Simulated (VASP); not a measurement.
## P: relaxation of cell and atoms with PBEsol

The system is P.

```
P
1.0
     4.40881    0.00000    0.00000
    -2.20440    3.81814    0.00000
     0.00000    0.00000    5.00194
P
3
Direct
  0.22540 0.00000 0.33333
  0.00000 0.22540 0.66667
  0.77460 0.77460 0.00000
```

```json
{"Program": "VASP 6.6.1", "Task": "relaxation of cell and atoms", "Functional": "PBEsol", "Potentials or basis": "VASP PAW PBE potentials, release 64 (P)", "Cutoff": "600 eV", "k mesh": "6 × 6 × 4", "Occupations": "gaussian, width 0.1 eV", "Spin": "no spin polarisation", "Dipole correction": "no", "Further INCAR settings": "ALGO = Normal; EDIFF = 1e-07; IBRION = 2; EDIFFG = -0.04; NSW = 90; ISIF = 3"}
```

| Item | Value |
| --- | --- |
| Relaxed volume | 14.18 Å³/atom |
| Relaxed cell | a = 3.397 Å, b = 3.397 Å, c = 4.255 Å, α = 90.00°, β = 90.00°, γ = 120.00° |
| Space group after relaxing (to 0.1 Å) | Pm-3m (No. 221) |
| Energy gained by relaxing | 1061.3 meV/atom |
| Ionic steps | 25 |
| Pressure after relaxing | 0.2 GPa |
| Largest force after relaxing | 0.013 eV/Å |
| Band gap on the k mesh | zero (an odd number of electrons rules out a gap without spin polarisation) |

Forces on the atoms (eV/Å):
```
P    0.013  0.000  0.000
P   -0.007  0.012  0.000
P   -0.007 -0.012  0.000
```

Stress tensor (GPa, compression positive):
```
0.23 0.00 0.00
0.00 0.23 0.00
0.00 0.00 0.15
```

The path:
```csv
step,energy change (eV),largest force (eV/Å),pressure (GPa),volume (Å³)
1,0.0000,1.8267,-12.86,84.20
2,-0.9714,2.9143,9.21,59.54
3,-1.2473,0.6743,-2.08,65.81
4,-1.2479,0.7670,-1.64,65.47
5,-1.3580,0.7122,-2.11,62.54
6,-1.7530,1.1396,-2.19,54.25
7,-2.6823,2.0853,14.54,39.79
8,-2.2877,1.2190,39.43,34.92
9,-2.6587,2.0722,17.36,39.09
10,-2.6845,1.9456,17.96,38.85
11,-2.7336,1.5598,20.13,38.11
12,-2.6975,0.7705,26.05,36.67
13,-2.7398,1.2996,21.57,37.63
14,-2.7878,1.2210,20.16,37.92
15,-2.9122,1.0009,15.35,38.79
16,-3.0810,0.7106,7.74,40.58
17,-3.1474,0.2132,-4.76,44.32
18,-3.1623,0.3311,-1.73,43.23
19,-3.1624,0.3453,-1.36,43.11
20,-3.1661,0.3152,-1.21,43.04
21,-3.1751,0.2219,-0.72,42.86
22,-3.1832,0.0457,0.39,42.48
23,-3.1834,0.0275,0.56,42.42
24,-3.1834,0.0230,0.60,42.41
25,-3.1838,0.0134,0.20,42.53
```

Final structure:
```cif
data_structure
_symmetry_space_group_name_H-M 'P 1'
_symmetry_Int_Tables_number 1
_cell_length_a 3.3974
_cell_length_b 3.3974
_cell_length_c 4.2551
_cell_angle_alpha 90.000
_cell_angle_beta 90.000
_cell_angle_gamma 120.000
_cell_volume 42.53
loop_
_atom_site_label
_atom_site_type_symbol
_atom_site_fract_x
_atom_site_fract_y
_atom_site_fract_z
_atom_site_occupancy
P1 P 0.33270 0.00000 0.33333 1
P2 P 0.00000 0.33270 0.66667 1
P3 P 0.66730 0.66730 0.00000 1
```

Levels at points of the mesh, in eV from the Fermi level:
```tsv
k point	band 5	band 6	band 7	band 8	band 9	band 10
(0.00, 0.00, 0.00)	-2.02	-2.02	-2.00	1.12	1.12	5.05
(0.50, 0.00, 0.00)	-5.32	-4.82	-4.81	0.67	1.50	1.50
(0.00, 0.00, 0.50)	-2.11	-1.39	0.23	0.24	0.24	0.26
(0.50, 0.00, 0.50)	-3.56	-3.56	-2.29	-2.29	4.09	4.10
```

It took 3.2 min on 1 thread of Intel Xeon 8481C, with other jobs on the host, peak memory 0.23 GiB.

Caveat: the volume moved by over 15 % at a fixed basis, so the end points are rough; the PAW data sets were made with another functional, which shifts forces and pressure a little; an odd number of electrons without spin polarisation forces a metal; a magnetic or distorted state may lie lower.
